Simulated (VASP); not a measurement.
# In3GaP4 (I-42m) in VASP: notebook

In3GaP4 is run at these levels: PBE; tasks: single point.

Everything below comes from runs of VASP 6.6.1. Logs are shortened: lines on timing, memory, paths and dates and some standing lists are left out, and cuts for length are marked.

## (1) The cell of the first run

Symmetry: I-42m, No. 121, tetragonal system. The conventional cell has a = 5.794 Å, b = 5.794 Å, c = 11.568 Å, α = 90.00°, β = 90.00°, γ = 90.00°. Ga (site symmetry -42m) has 4 P at 2.38 Å within 3.1 Å. Within 3.1 Å of P (site symmetry m) lie 1 Ga at 2.38 Å and 3 In at 2.55 to 2.57 Å. Within 3.4 Å of In (site symmetry -4) lie 4 P at 2.55 Å. Within 3.4 Å of In (site symmetry -42m) lie 4 P at 2.57 Å.

## (2) Single point, PBE

File INCAR:

```
PREC = Accurate
ENCUT = 520
EDIFF = 1E-6
ISMEAR = -1
SIGMA = 0.02
LREAL = F
LASPH = T
NELM = 100
ALGO = Normal
ISIF = 2
LWAVE = F
LCHARG = F
GGA = PE
NBANDS = 46
```

File KPOINTS:

```
regular mesh
0
Gamma
  6 6 6
```

File POSCAR:

```
In3GaP4
1.0
   -2.8968491875      2.8968491875      5.7840335682
    2.8968491875     -2.8968491875      5.7840335682
    2.8968491875      2.8968491875     -5.7840335682
Ga P In
1 4 3
Direct
    0.0000000000      0.0000000000      0.0000000000
    0.3558855513      0.3558855513      0.4726534091
    0.1167678578      0.6441144487      0.0000000000
    0.8832321422      0.8832321422      0.5273465909
    0.6441144487      0.1167678578      0.0000000000
    0.7500000000      0.2500000000      0.5000000000
    0.5000000000      0.5000000000      0.0000000000
    0.2500000000      0.7500000000      0.5000000000
```

Potentials or basis: VASP PAW PBE potentials, release 64 (Ga_d, P, In_d).

Command:

```bash
$ cat potpaw_PBE.64/Ga_d/POTCAR potpaw_PBE.64/P/POTCAR potpaw_PBE.64/In_d/POTCAR > POTCAR
$ mpirun -np 1 vasp_std > vasp.out
```

OUTCAR:

```text
PREC = Accurate
   ENCUT = 520
   EDIFF = 1E-6
   ISMEAR = -1
   LREAL = F
   LASPH = T
   NELM = 100
   ISIF = 2
   GGA = PE

 ion  position               nearest neighbor table
   1  0.000  0.000  0.000-   2 2.38   3 2.38   4 2.38   5 2.38
   2  0.356  0.356  0.473-   1 2.38   6 2.55   8 2.55   7 2.57
   3  0.117  0.644  0.000-   1 2.38   8 2.55   6 2.55   7 2.57
   4  0.883  0.883  0.527-   1 2.38   6 2.55   8 2.55   7 2.57
   5  0.644  0.117  0.000-   1 2.38   6 2.55   8 2.55   7 2.57
   6  0.750  0.250  0.500-   2 2.55   3 2.55   4 2.55   5 2.55
   7  0.500  0.500  0.000-   4 2.57   3 2.57   5 2.57   2 2.57
   8  0.250  0.750  0.500-   2 2.55   4 2.55   5 2.55   3 2.55

  LATTYP: Found a body centered tetragonal cell.
 ALAT       =     5.7936983750
 C/A-ratio  =     1.9966636831

  Lattice vectors:

 A1 = (  -2.8968491875,   2.8968491875,   5.7840335682)
 A2 = (   2.8968491875,  -2.8968491875,   5.7840335682)
 A3 = (   2.8968491875,   2.8968491875,  -5.7840335682)

Analysis of symmetry for initial positions (statically):
=====================================================================
 Subroutine PRICEL returns:
 Original cell was already a primitive cell.

 Routine SETGRP: Setting up the symmetry group for a
 body centered tetragonal supercell.

 Subroutine GETGRP returns: Found  8 space group operations
 (whereof  8 operations were pure point group operations)
 out of a pool of 16 trial point group operations.

The static configuration has the point symmetry D_2d.

Analysis of symmetry for dynamics (positions and initial velocities):
=====================================================================
 Subroutine PRICEL returns:
 Original cell was already a primitive cell.

 Routine SETGRP: Setting up the symmetry group for a
 body centered tetragonal supercell.

 Subroutine GETGRP returns: Found  8 space group operations
 (whereof  8 operations were pure point group operations)
 out of a pool of 16 trial point group operations.

The dynamic configuration has the point symmetry D_2d.

 Subroutine INISYM returns: Found  8 space group operations
 (whereof  8 operations are pure point group operations),
 and found     1 'primitive' translations

----------------------------------------------------------------------------------------

                                     Primitive cell

  volume of cell :     194.1523

  direct lattice vectors                    reciprocal lattice vectors
    -2.896849187  2.896849187  5.784033568     0.000000000  0.172601322  0.086444865
     2.896849187 -2.896849187  5.784033568     0.172601322  0.000000000  0.086444865
     2.896849187  2.896849187 -5.784033568     0.172601322  0.172601322  0.000000000

  length of vectors
     7.087913286  7.087913286  7.087913286     0.193038678  0.193038678  0.244095131

  position of ions in fractional coordinates (direct lattice)
     0.000000000  0.000000000  0.000000000
     0.355885551  0.355885551  0.472653409
     0.116767858  0.644114449  0.000000000
     0.883232142  0.883232142  0.527346591
     0.644114449  0.116767858  0.000000000
     0.750000000  0.250000000  0.500000000
     0.500000000  0.500000000  0.000000000
     0.250000000  0.750000000  0.500000000

  ion indices of the primitive-cell ions
   primitive index   ion index
                 1           1
                 2           2
                 3           3
                 4           4
                 5           5
                 6           6
                 7           7
                 8           8

----------------------------------------------------------------------------------------

 KPOINTS: regular mesh

Automatic generation of k-mesh.
 Grid dimensions read from file:
 generate k-points for:    6    6    6

 Generating k-lattice:

  Cartesian coordinates                     Fractional coordinates (reciprocal lattice)
     0.000000000  0.028766887  0.014407477     0.166666667  0.000000000  0.000000000
     0.028766887  0.000000000  0.014407477     0.000000000  0.166666667  0.000000000
     0.028766887  0.028766887  0.000000000     0.000000000  0.000000000  0.166666667

  Length of vectors
     0.032173113  0.032173113  0.040682522

  Shift w.r.t. Gamma in fractional coordinates (k-lattice)
     0.000000000  0.000000000  0.000000000

 Subroutine IBZKPT returns following result:
 ===========================================

 Found     30 irreducible k-points:

 Following reciprocal coordinates:
            Coordinates               Weight
  0.000000  0.000000  0.000000      1.000000
  0.166667  0.000000  0.000000      8.000000
  0.333333  0.000000  0.000000      8.000000
  0.500000  0.000000  0.000000      4.000000
  0.166667  0.166667 -0.000000      8.000000
  0.333333  0.166667 -0.000000     16.000000
[... 16 lines left out ...]
 -0.333333 -0.333333  0.166667      8.000000
 -0.166667 -0.333333  0.166667      8.000000
 [... further k-points ...]
   k-points           NKPTS =     30   k-points in BZ     NKDIM =     30   number of bands    NBANDS=     46
   number of dos      NEDOS =    301   number of ions     NIONS =      8
   total plane-waves  NPLWV = 157464
   dimension x,y,z NGX =    54 NGY =   54 NGZ =   54
   dimension x,y,z NGXF=   108 NGYF=  108 NGZF=  108
   ions per type =               1   4   3
   NGX,Y,Z   is equivalent  to a cutoff of  12.67, 12.67, 12.67 a.u.
   NGXF,Y,Z  is equivalent  to a cutoff of  25.33, 25.33, 25.33 a.u.
 SYSTEM =  unknown system
   PREC   = accura    normal or accurate (medium, high low for compatibility)
   ISTART =      0    job   : 0-new  1-cont  2-samecut
   ICHARG =      2    charge: 1-file 2-atom 10-const
   ISPIN  =      1    spin polarized calculation?
   LNONCOLLINEAR =      F non collinear calculations
   LSORBIT =      F    spin-orbit coupling
   LASPH  =      T    aspherical Exc in radial PAW
   ENCUT  =  520.0 eV  38.22 Ry    6.18 a.u.  13.18 13.18 13.18*2*pi/ulx,y,z
   NELM   =    100;   NELMIN=  2; NELMDL= -5     # of ELM steps
   EDIFF  = 0.1E-05   stopping-criterion for ELM
   LREAL  =      F    real-space projection
   EDIFFG = 0.1E-04   stopping-criterion for IOM
   NSW    =      0    number of steps for IOM
   IBRION =     -1    ionic relax: 0-MD 1-quasi-New 2-CG
   NFREE  =      0    steps in history (QN), initial steepest desc. (CG)
   ISIF   =      2    stress and relaxation
   ISYM   =      2    0-nonsym 1-usesym 2-fastsym
   POTIM  = 0.5000    time-step for ionic-motion
   TEBEG  =    0.0;   TEEND  =   0.0 temperature during run
   PSTRESS=    0.0 pullay stress
   NELECT =      72.0000    total number of electrons
   NUPDOWN=      -1.0000    fix difference up-down
   EMIN   =  10.00;   EMAX   =-10.00  energy-range for DOS
   EFERMI =   0.00;   METHOD = LEGACY
   ISMEAR =    -1;   SIGMA  =   0.02  broadening in eV -4-tet -1-fermi 0-gaus
   EFERMI_NEDOS =   21; number of points for ismear=-14 and -15
   IALGO  =     38    algorithm
   IMIX   =      4    mixing-type and parameters
     AMIX     =   0.40;   BMIX     =  1.00
     AMIX_MAG =   1.60;   BMIX_MAG =  1.00
  volume/ion in A,a.u.               =      24.27       163.78
  Fermi-wavevector in a.u.,A,eV,Ry     =   1.176174  2.222646 18.822091  1.383385
  Thomas-Fermi vector in A             =   2.312542
   LORBIT       =      0    0 simple, 1 ext, 2 COOP (PROOUT), +10 PAW based schemes
   GGA     = PE    functional components
   LHFCALC =     F    Hartree Fock is set to
   AEXX    =    0.0000 exact exchange contribution
   IVDW    =     0    specifies the selected vdW correction
   LEPSILON=     F    determine dielectric tensor
   LRPA    =     F    only Hartree local field effects (RPA)
 non-spin polarized calculation
  energy-cutoff  :      520.00
  volume of cell :      194.15
 maximum number of plane-waves:      5242
 NGX is ok and might be reduce to    54
   NGX = 27   NGY = 27   NGZ = 27

 number of electron      72.0000013 magnetization

 Free energy of the ion-electron system (eV)
  ---------------------------------------------------
  ext. energy  EPLUGINS =         0.00000000
  ---------------------------------------------------
  free energy    TOTEN  =       -34.24056897 eV

  energy without entropy =      -34.24056897  energy(sigma->0) =      -34.24056897

 E-fermi :   5.3218     XC(G=0):  -9.3477

 val. band max:        4.9273167755   @ k =   0.0000   0.0000   0.0000
 cond. band min:       5.7254814812   @ k =   0.0000   0.0000   0.0000
 fundamental gap:      0.7981647057
 Fermi energy:         5.3218153879

 k-point     1 :       0.0000    0.0000    0.0000
  band No.  band energies     occupation
      1      -9.6118      2.00000
      2      -9.6067      2.00000
      3      -9.6067      2.00000
      4      -9.5059      2.00000
      5      -9.5039      2.00000
      6      -9.3402      2.00000
[... 38 lines left out ...]
     45       9.3699      0.00000
     46       9.3734      0.00000

 k-point     2 :       0.1667    0.0000    0.0000
  band No.  band energies     occupation
      1      -9.6096      2.00000
      2      -9.6062      2.00000
      3      -9.6061      2.00000
      4      -9.5057      2.00000
      5      -9.5038      2.00000
      6      -9.3384      2.00000
[... 38 lines left out ...]
     45       9.4868      0.00000
     46       9.8196      0.00000

 k-point     3 :       0.3333    0.0000    0.0000
  band No.  band energies     occupation
      1      -9.6069      2.00000
      2      -9.6048      2.00000
      3      -9.6029      2.00000
      4      -9.5056      2.00000
      5      -9.5035      2.00000
      6      -9.3460      2.00000
[... 38 lines left out ...]
     45      10.0655      0.00000
     46      10.2455      0.00000

 k-point     4 :       0.5000    0.0000    0.0000
  band No.  band energies     occupation
      1      -9.6061      2.00000
      2      -9.6041      2.00000
      3      -9.6007      2.00000
      4      -9.5055      2.00000
      5      -9.5033      2.00000
      6      -9.3507      2.00000
[... 920 lines left out ...]
     45       9.7636      0.00000
     46      10.0305      0.00000

 k-point    23 :      -0.3333   -0.3333    0.1667
  band No.  band energies     occupation
      1      -9.6091      2.00000
      2      -9.6084      2.00000
      3      -9.6034      2.00000
      4      -9.5059      2.00000
      5      -9.5040      2.00000
      6      -9.3544      2.00000
[... 38 lines left out ...]
     45      10.0578      0.00000
     46      10.2113      0.00000

 k-point    24 :      -0.1667   -0.3333    0.1667
  band No.  band energies     occupation
      1      -9.6091      2.00000
      2      -9.6085      2.00000
      3      -9.6060      2.00000
      4      -9.5059      2.00000
      5      -9.5041      2.00000
      6      -9.3452      2.00000
[... 38 lines left out ...]
     45       9.5147      0.00000
     46       9.9607      0.00000

 [... further k-points ...]
[... 5 lines left out ...]
  --------------------------------------------------------------------------------------
  -------------------------------------------------------------------------------------
  Total        2.1741418      2.1741418      2.1777454      0.0000000     -0.0000000      0.0000000
  in kB       17.9413817     17.9413817     17.9711192      0.0000000     -0.0000000      0.0000000
  external PRESSURE =      17.9512942 kB  Pullay stress =       0.0000000 kB

 VOLUME and BASIS-vectors are now :
 -----------------------------------------------------------------------------
  energy-cutoff  :      520.00
  volume of cell :      194.15
      direct lattice vectors                 reciprocal lattice vectors
    -2.896849187  2.896849187  5.784033568     0.000000000  0.172601322  0.086444865
     2.896849187 -2.896849187  5.784033568     0.172601322  0.000000000  0.086444865
     2.896849187  2.896849187 -5.784033568     0.172601322  0.172601322  0.000000000

 POSITION                                       TOTAL-FORCE (eV/Angst)
 -----------------------------------------------------------------------------------
      0.00000      0.00000      0.00000        -0.000000      0.000000     -0.000000
      1.36921      1.36921      1.38306         0.016004      0.016004      0.010245
      1.52764     -1.52764      4.40097        -0.016004      0.016004     -0.010245
      1.52764      1.52764      7.16710        -0.016004     -0.016004      0.010245
     -1.52764      1.52764      4.40097         0.016004     -0.016004     -0.010245
     -0.00000      2.89685      2.89202        -0.000000      0.000000     -0.000000
      0.00000      0.00000      5.78403        -0.000000      0.000000     -0.000000
      2.89685     -0.00000      2.89202        -0.000000      0.000000     -0.000000
 -----------------------------------------------------------------------------------
    total drift:                                0.000003      0.000003      0.000002

  FREE ENERGIE OF THE ION-ELECTRON SYSTEM (eV)
  ---------------------------------------------------
  free  energy   TOTEN  =       -34.2405689708 eV

  energy  without entropy=      -34.2405689708  energy(sigma->0) =      -34.24056897
```

It took 5 min on 1 thread of Intel Xeon Platinum 8559C (Emerald Rapids), shared host; peak memory 0.52 GiB.

What came out:

| Property | Result |
| --- | --- |
| Free energy | -34.2406 eV |
| Pressure | 1.8 GPa |
| Largest force | 0.025 eV/Å |
| Band gap on the k mesh | 0.80 eV |

Forces on the atoms (eV/Å):
```
Ga   0.000  0.000  0.000
P    0.016  0.016  0.010
P   -0.016  0.016 -0.010
P   -0.016 -0.016  0.010
P    0.016 -0.016 -0.010
In   0.000  0.000  0.000
In   0.000  0.000  0.000
In   0.000  0.000  0.000
```

Caveat: semilocal functionals underestimate gaps, and a narrow one can read as zero; spin-orbit coupling is left out, which moves the levels of the heavy elements.

## (3) Single point, PBE

This run uses another cell than the first one, of 24.92 Å³/atom.

File INCAR:

```
SYSTEM = In3GaP4
PREC = Accurate
ENCUT = 520
EDIFF = 1E-6
ISMEAR = -1
SIGMA = 0.02
LREAL = .False.
LASPH = .True.
NELM = 60
ALGO = Normal
ISIF = 2
LWAVE = .False.
LCHARG = .False.
GGA = PE
NBANDS = 46
```

File KPOINTS:

```
Automatic mesh
0
Gamma
  6 6 6
  0 0 0
```

File POSCAR:

```
In3GaP4
1.0
   -2.9225850775      2.9225850775      5.8360107840
    2.9225850775     -2.9225850775      5.8360107840
    2.9225850775      2.9225850775     -5.8360107840
Ga P In
1 4 3
Direct
    0.0000000000      0.0000000000      0.0000000000
    0.3563799063      0.3563799063      0.4733745764
    0.1169946701      0.6436200937      0.0000000000
    0.8830053299      0.8830053299      0.5266254236
    0.6436200937      0.1169946701      0.0000000000
    0.7500000000      0.2500000000      0.5000000000
    0.5000000000      0.5000000000      0.0000000000
    0.2500000000      0.7500000000      0.5000000000
```

Potentials or basis: VASP PAW PBE potentials, release 64 (Ga_d, P, In_d).

Command:

```bash
$ cat potpaw_PBE.64/Ga_d/POTCAR potpaw_PBE.64/P/POTCAR potpaw_PBE.64/In_d/POTCAR > POTCAR
$ mpirun -np 1 vasp_std > vasp.out
```

Wall time 5 min (1 thread of Intel Xeon Platinum 8559C (Emerald Rapids), shared host); peak memory 0.54 GiB.

It converged, with:

- Free energy: -34.2706 eV
- Pressure: 0.0 GPa
- Band gap on the k mesh: 0.64 eV

Forces on the atoms (eV/Å):
```
Ga   0.000  0.000  0.000
P    0.002  0.002  0.002
P   -0.002  0.002 -0.002
P   -0.002 -0.002  0.002
P    0.002 -0.002 -0.002
In   0.000  0.000  0.000
In   0.000  0.000  0.000
In   0.000  0.000  0.000
```

Levels at points of the mesh, in eV from the valence-band top:
| k point | band 32 | band 33 | band 34 | band 35 | band 36 | band 37 | band 38 | band 39 | band 40 | band 41 |
| --- | --- | --- | --- | --- | --- | --- | --- | --- | --- | --- |
| (0.00, 0.00, 0.00) | -2.21 | -2.21 | -0.03 | 0.00 | 0.00 | 0.64 | 1.80 | 2.13 | 3.99 | 3.99 |
| (0.50, 0.00, 0.00) | -1.88 | -1.83 | -1.78 | -1.08 | -0.97 | 2.91 | 3.21 | 3.26 | 3.53 | 3.57 |
| (0.50, 0.50, 0.00) | -1.08 | -0.96 | -0.90 | -0.85 | -0.76 | 1.29 | 1.52 | 2.65 | 3.19 | 4.49 |
| (0.50, 0.50, 0.50) | -2.15 | -1.48 | -1.48 | -1.24 | -1.24 | 1.84 | 1.84 | 2.08 | 2.21 | 2.39 |

Caveat: semilocal functionals underestimate gaps, and a narrow one can read as zero; spin-orbit coupling is left out, which moves the levels of the heavy elements.
